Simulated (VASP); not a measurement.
# La (Im-3m) in VASP: a series of runs

La is run at these levels: PBE; tasks: single point, relaxation of cell and atoms.

All numbers are computed with VASP 6.6.1; they aren't measurements. Logs are shortened: lines on timing, memory, paths and dates and some standing lists are left out, and cuts for length are marked.

### Step 1. The cell of the first run

The structure is cubic, space group Im-3m (No. 229). Conventional cell: a = 3.567 Å, b = 3.567 Å, c = 3.567 Å, α = 90.00°, β = 90.00°, γ = 90.00°. La (site symmetry m-3m) has 14 La at 3.09 to 3.57 Å within 4.1 Å.

This isn't the form of La at room conditions, which is double hcp.

### Step 2. Single point, PBE (22.69 Å³/atom)

Contents of INCAR:

```
ALGO     = Normal         # electronic algorithm
EDIFF    = 1E-6           # SCF threshold, eV
ENCUT    = 500            # plane-wave cutoff, eV
GGA      = PE             # functional
GGA_COMPAT= F            
ISIF     = 2              # what is computed and relaxed
ISMEAR   = -1             # smearing method
LASPH    = T              # aspherical terms in the spheres
LCHARG   = F              # write CHGCAR
LMAXMIX  = 6              # l up to which the mixer works
LREAL    = F              # projectors in reciprocal space
LWAVE    = F              # write WAVECAR
NBANDS   = 12             # bands
NELM     = 200            # most SCF steps
PREC     = Accurate       # precision mode
SIGMA    = 0.08           # smearing width, eV
```

Contents of KPOINTS:

```
k-points
0
Gamma
  13 13 13
```

Contents of POSCAR:

```
La
1.0
   -1.7834271145      1.7834271145      1.7834271145
    1.7834271145     -1.7834271145      1.7834271145
    1.7834271145      1.7834271145     -1.7834271145
La
1
Direct
    0.0000000000      0.0000000000      0.0000000000
```

Potentials or basis: VASP PAW PBE potentials, release 64 (La).

Launch:

```bash
$ cat potpaw_PBE.64/La/POTCAR > POTCAR
$ mpirun -np 1 vasp_std > vasp.out
```

OUTCAR:

```text
EDIFF = 1E-6
   ENCUT = 500
   GGA = PE
   ISIF = 2
   ISMEAR = -1
   LASPH = T
   LREAL = F
   NELM = 200
   PREC = Accurate

 ion  position               nearest neighbor table
   1  0.000  0.000  0.000-

  LATTYP: Found a body centered cubic cell.
 ALAT       =     3.5668542290

  Lattice vectors:

 A1 = (  -1.7834271145,   1.7834271145,   1.7834271145)
 A2 = (   1.7834271145,  -1.7834271145,   1.7834271145)
 A3 = (   1.7834271145,   1.7834271145,  -1.7834271145)

Analysis of symmetry for initial positions (statically):
=====================================================================
 Subroutine PRICEL returns:
 Original cell was already a primitive cell.

 Routine SETGRP: Setting up the symmetry group for a
 body centered cubic supercell.

 Subroutine GETGRP returns: Found 48 space group operations
 (whereof 48 operations were pure point group operations)
 out of a pool of 48 trial point group operations.

The static configuration has the point symmetry O_h .

Analysis of symmetry for dynamics (positions and initial velocities):
=====================================================================
 Subroutine PRICEL returns:
 Original cell was already a primitive cell.

 Routine SETGRP: Setting up the symmetry group for a
 body centered cubic supercell.

 Subroutine GETGRP returns: Found 48 space group operations
 (whereof 48 operations were pure point group operations)
 out of a pool of 48 trial point group operations.

The dynamic configuration has the point symmetry O_h .

 Subroutine INISYM returns: Found 48 space group operations
 (whereof 48 operations are pure point group operations),
 and found     1 'primitive' translations

----------------------------------------------------------------------------------------

                                     Primitive cell

  volume of cell :      22.6896

  direct lattice vectors                    reciprocal lattice vectors
    -1.783427115  1.783427115  1.783427115     0.000000000  0.280359088  0.280359088
     1.783427115 -1.783427115  1.783427115     0.280359088  0.000000000  0.280359088
     1.783427115  1.783427115 -1.783427115     0.280359088  0.280359088  0.000000000

  length of vectors
     3.088986374  3.088986374  3.088986374     0.396487625  0.396487625  0.396487625

  position of ions in fractional coordinates (direct lattice)
     0.000000000  0.000000000  0.000000000

  ion indices of the primitive-cell ions
[... 80 lines left out ...]
   ISIF   =      2    stress and relaxation
   ISYM   =      2    0-nonsym 1-usesym 2-fastsym
   POTIM  = 0.5000    time-step for ionic-motion
   TEBEG  =    0.0;   TEEND  =   0.0 temperature during run
   PSTRESS=    0.0 pullay stress
   NELECT =      11.0000    total number of electrons
   NUPDOWN=      -1.0000    fix difference up-down
   EMIN   =  10.00;   EMAX   =-10.00  energy-range for DOS
   EFERMI =   0.00;   METHOD = LEGACY
   ISMEAR =    -1;   SIGMA  =   0.08  broadening in eV -4-tet -1-fermi 0-gaus
   EFERMI_NEDOS =   21; number of points for ismear=-14 and -15
   IALGO  =     38    algorithm
   IMIX   =      4    mixing-type and parameters
     AMIX     =   0.40;   BMIX     =  1.00
     AMIX_MAG =   1.60;   BMIX_MAG =  1.00
  volume/ion in A,a.u.               =      22.69       153.12
  Fermi-wavevector in a.u.,A,eV,Ry     =   1.286067  2.430315 22.503616  1.653969
  Thomas-Fermi vector in A             =   2.418164
   LORBIT       =      0    0 simple, 1 ext, 2 COOP (PROOUT), +10 PAW based schemes
   GGA     = PE    functional components
   LHFCALC =     F    Hartree Fock is set to
   AEXX    =    0.0000 exact exchange contribution
   IVDW    =     0    specifies the selected vdW correction
   LEPSILON=     F    determine dielectric tensor
   LRPA    =     F    only Hartree local field effects (RPA)
 non-spin polarized calculation
  energy-cutoff  :      500.00
  volume of cell :       22.69
 maximum number of plane-waves:       603
   NGX = 11   NGY = 11   NGZ = 11

 number of electron      11.0000002 magnetization

 Free energy of the ion-electron system (eV)
  ---------------------------------------------------
  ext. energy  EPLUGINS =         0.00000000
  ---------------------------------------------------
  free energy    TOTEN  =        -3.88903543 eV

  energy without entropy =       -3.84942191  energy(sigma->0) =       -3.86922867

 E-fermi :  13.6114     XC(G=0): -11.7642

 val. band max:       13.5890649426   @ k =   0.1538   0.1538   0.0769
 cond. band min:      13.6197327933   @ k =   0.0769   0.0769   0.0769
 fundamental gap:      0.0306678507
 Fermi energy:        13.6113859276

 k-point     1 :       0.0000    0.0000    0.0000
  band No.  band energies     occupation
      1     -19.3146      2.00000
      2      -0.1521      2.00000
      3      -0.1521      2.00000
      4      -0.1521      2.00000
      5      12.1569      2.00000
      6      15.4802      0.00000
      7      15.4802      0.00000
      8      15.4802      0.00000
      9      15.6060      0.00000
     10      15.6060      0.00000
     11      15.6060      0.00000
     12      17.4771      0.00000
[... 331 lines left out ...]
 k-point    24 :       0.2308    0.0769    0.0769
  band No.  band energies     occupation
      1     -18.4856      2.00000
      2      -3.6476      2.00000
      3      -1.3389      2.00000
      4      -0.5867      2.00000
      5      12.6179      1.99999
      6      13.3178      1.95028
      7      15.5823      0.00000
      8      15.7966      0.00000
      9      16.5082      0.00000
     10      16.7990      0.00000
     11      17.2110      0.00000
     12      17.3837      0.00000

 [... further k-points ...]

------------------------ aborting loop because EDIFF is reached ----------------------------------------

  FORCE on cell =-STRESS in cart. coord.  units (eV):
  Direction    XX          YY          ZZ          XY          YZ          ZX
  --------------------------------------------------------------------------------------
  -------------------------------------------------------------------------------------
  Total        3.8358265      3.8358265      3.8358265      0.0000000      0.0000000     -0.0000000
  in kB      270.8591131    270.8591131    270.8591131      0.0000000      0.0000000     -0.0000000
  external PRESSURE =     270.8591131 kB  Pullay stress =       0.0000000 kB

 VOLUME and BASIS-vectors are now :
 -----------------------------------------------------------------------------
  energy-cutoff  :      500.00
  volume of cell :       22.69
      direct lattice vectors                 reciprocal lattice vectors
    -1.783427115  1.783427115  1.783427115     0.000000000  0.280359088  0.280359088
     1.783427115 -1.783427115  1.783427115     0.280359088  0.000000000  0.280359088
     1.783427115  1.783427115 -1.783427115     0.280359088  0.280359088  0.000000000

 POSITION                                       TOTAL-FORCE (eV/Angst)
 -----------------------------------------------------------------------------------
      0.00000      0.00000      0.00000         0.000000      0.000000     -0.000000
 -----------------------------------------------------------------------------------
    total drift:                               -0.000000      0.000000      0.000000

  FREE ENERGIE OF THE ION-ELECTRON SYSTEM (eV)
  ---------------------------------------------------
  free  energy   TOTEN  =        -3.8890354339 eV

  energy  without entropy=       -3.8494219088  energy(sigma->0) =       -3.86922867
```

stdout:

```text
POSCAR found type information on POSCAR La
 POSCAR found :  1 types and       1 ions
 scaLAPACK will be used
 LDA part: xc-table for (Slater+PW92), standard interpolation
 POSCAR, INCAR and KPOINTS ok, starting setup
 FFT: planning ... GRIDC
 FFT: planning ... GRID_SOFT
 FFT: planning ... GRID
 WAVECAR not read
 entering main loop
```

Wall time 30 s (1 thread of AMD EPYC 7R43 (Zen 3), shared host); peak memory 0.13 GiB.

What came out:

* Free energy: -3.8890 eV
* Pressure: 27.1 GPa
* Band gap on the k mesh: zero (an odd number of electrons rules out a gap without spin polarisation)

Caveat: the cell stands under pressure; spin-orbit coupling is left out, which moves the levels of the heavy elements.

### Step 3. Relaxation of cell and atoms, PBE

This run uses another cell than the first one, of 37.33 Å³/atom.

Contents of INCAR:

```
PREC = Accurate ; ENCUT = 500
EDIFF = 1E-7 ; ISMEAR = -1
SIGMA = 0.08 ; LREAL = F
LASPH = T ; NELM = 200
ALGO = Normal ; ISIF = 3
LWAVE = F ; LCHARG = F
GGA = PE ; IBRION = 2
NSW = 60 ; EDIFFG = -0.005
GGA_COMPAT = F ; NELMIN = 4
LMAXMIX = 6
```

Contents of KPOINTS:

```
Automatic mesh
0
Gamma
  13 13 13
```

Contents of POSCAR:

```
La
1.0
   -2.1053153331      2.1053153331      2.1053153331
    2.1053153331     -2.1053153331      2.1053153331
    2.1053153331      2.1053153331     -2.1053153331
La
1
Direct
    0.0000000000      0.0000000000      0.0000000000
```

Potentials or basis: VASP PAW PBE potentials, release 64 (La).

Launch:

```bash
$ cat potpaw_PBE.64/La/POTCAR > POTCAR
$ mpirun -np 1 vasp_std > vasp.out
```

It took 89 s on 1 thread of AMD EPYC 7R43 (Zen 3), shared host; peak memory 0.15 GiB.

Results (log left out):

| Item | Value |
| --- | --- |
| Free energy | -4.7891 eV |
| Relaxed volume | 37.86 Å³/atom |
| Relaxed cell | a = 3.664 Å, b = 3.664 Å, c = 3.664 Å, α = 109.47°, β = 109.47°, γ = 109.47° |
| Space group after relaxing (to 0.1 Å) | Im-3m (No. 229) |
| Energy gained by relaxing | 0.6 meV/atom |
| Ionic steps | 3 |
| Pressure after relaxing | 0.0 GPa |
| Band gap on the k mesh | zero (an odd number of electrons rules out a gap without spin polarisation) |

The path:
```
step  energy change (eV)  largest force (eV/Å)  pressure (GPa)  volume (Å³)
   1              0.0000                0.0000            0.39        37.33
   2             -0.0006                0.0000            0.03        37.82
   3             -0.0006                0.0000            0.00        37.86
```

Final structure:
```
CELL_PARAMETERS angstrom
-2.11538 2.11538 2.11538
2.11538 -2.11538 2.11538
2.11538 2.11538 -2.11538
ATOMIC_POSITIONS crystal
La 0.00000 0.00000 0.00000
```

Levels at points of the mesh, in eV from the Fermi level:
```tsv
k point	band 3	band 4	band 5	band 6	band 7	band 8	band 9
(0.00, 0.00, 0.00)	-15.94	-15.94	-3.20	1.46	1.46	1.49	1.49
```

Caveat: spin-orbit coupling is left out, which moves the levels of the heavy elements.

The gap in the log of VASP goes by the Fermi energy; the results here count the filled bands.